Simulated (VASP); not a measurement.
Set up this calculation in VASP 6.6.1, as the native input.

```
Task                   : single point
Functional             : PBE
Potentials or basis    : VASP PAW PBE potentials, release 64 (Nb_sv, Sn_d)
Cutoff                 : 590 eV
k mesh                 : 6 × 6 × 6
Occupations            : gaussian, width 0.05 eV
Spin                   : no spin polarisation
Dipole correction      : no
Second try             : not_converged
Further INCAR settings : ALGO = All; EDIFF = 1e-06; NBANDS = 63
```

The structure of Nb3Sn lies in POSCAR:

```
Nb3Sn
1.0
    5.3182711981      0.0000000000      0.0000000000
    0.0000000000      5.3182711981      0.0000000000
    0.0000000000      0.0000000000      5.3182711981
Nb Sn
6 2
Direct
    0.2500000000      0.0000000000      0.5000000000
    0.5000000000      0.7500000000      0.0000000000
    0.7500000000      0.0000000000      0.5000000000
    0.5000000000      0.2500000000      0.0000000000
    0.0000000000      0.5000000000      0.7500000000
    0.0000000000      0.5000000000      0.2500000000
    0.0000000000      0.0000000000      0.0000000000
    0.5000000000      0.5000000000      0.5000000000
```

The input as run:

INCAR

```
ALGO = All
EDIFF = 1E-6
ENCUT = 590
GGA = PE
GGA_COMPAT = F
ISEARCH = 1
ISIF = 2
ISMEAR = 0
KPAR = 4
LASPH = T
LCHARG = T
LREAL = F
LVHAR = T
LWAVE = F
NBANDS = 63
NELM = 300
PREC = Accurate
SIGMA = 0.05
```

KPOINTS

```
k-points
0
Gamma
  6 6 6
```

Potentials or basis: VASP PAW PBE potentials, release 64 (Nb_sv, Sn_d).

Run with:

```bash
$ cat potpaw_PBE.64/Nb_sv/POTCAR potpaw_PBE.64/Sn_d/POTCAR > POTCAR
$ mpirun -np 4 vasp_std > vasp.out
```

It gave:

| Quantity | Value |
| --- | --- |
| Pressure | -0.2 GPa |
| Band gap on the k mesh | zero (bands 53 and 54 overlap by 0.57 eV) |

Caveat: spin-orbit coupling is left out, which moves the levels of the heavy elements.

It took 73 s on 4 MPI ranks on AMD EPYC 9R45 96-Core Processor (Zen 5), on a shared host, peak memory 0.53 GiB a rank.
